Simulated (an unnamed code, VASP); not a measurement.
Sb in VASP and in the unnamed code

```
Sb
1.0
     7.01334    0.00000    0.00000
    -3.50667    6.07373    0.00000
     0.00000    0.00000    5.61084
Sb
8
Direct
  0.50000 0.00000 0.50000
  0.00000 0.50000 0.50000
  0.50000 0.50000 0.50000
  0.33333 0.66667 0.25173
  0.33333 0.66667 0.74827
  0.66667 0.33333 0.74827
  0.66667 0.33333 0.25173
  0.00000 0.00000 0.00000
```

Alike in both runs: task relaxation of cell and atoms; functional PBE; k mesh 3 × 3 × 4; occupations gaussian, width 0.1 eV; no spin polarisation.

|  | VASP | unnamed code |
| --- | --- | --- |
| version | VASP 6.6.1 | unnamed code |
| potentials or method | VASP PAW PBE potentials, release 64 (Sb_d_GW) | scalar-relativistic, plane waves, PAW |
| plane-wave cutoff (eV) | 500 | 420 |
| valence electrons in the cell | 120 | 120 |

```tsv
	VASP	unnamed code	unnamed code less VASP
gap on the k mesh at the Fermi level, each at its own relaxed structure (eV)	none	none	-
relaxed volume (Å³/atom)	44.38	33.21	-11.170
relaxed length of the cell vector where the two differ most in proportion (Å)	6.704	9.137	+2.4338
```

A gap of «none» marks a metal or a gap that the smearing closes. One of these differences is far larger than is usual between the two programs; its cause wasn't traced.

Neither program's run includes spin-orbit coupling. Noted on VASP's run: the volume moved by over 15 %.

Time and hardware:

|  | VASP | unnamed code |
| --- | --- | --- |
| wall time | not given | 9.5 min |
| run on | 1 core | 1 thread |
| processor | AMD EPYC 9R45 (Zen 5) | Intel Xeon at 2.5 GHz (Skylake/Cascade Lake) |
| launch command | `mpirun -np 1 vasp_std > vasp.out` | `dft run input.yaml --threads 1 --pin off --max-ram 2560MiB --backend cpu --events-out ev --progress --plain --runs-dir out` |

Each run was timed once on a shared host, so it is rough. The unnamed code's time covers its whole relaxation, of 27 steps. The unnamed code was a development build.
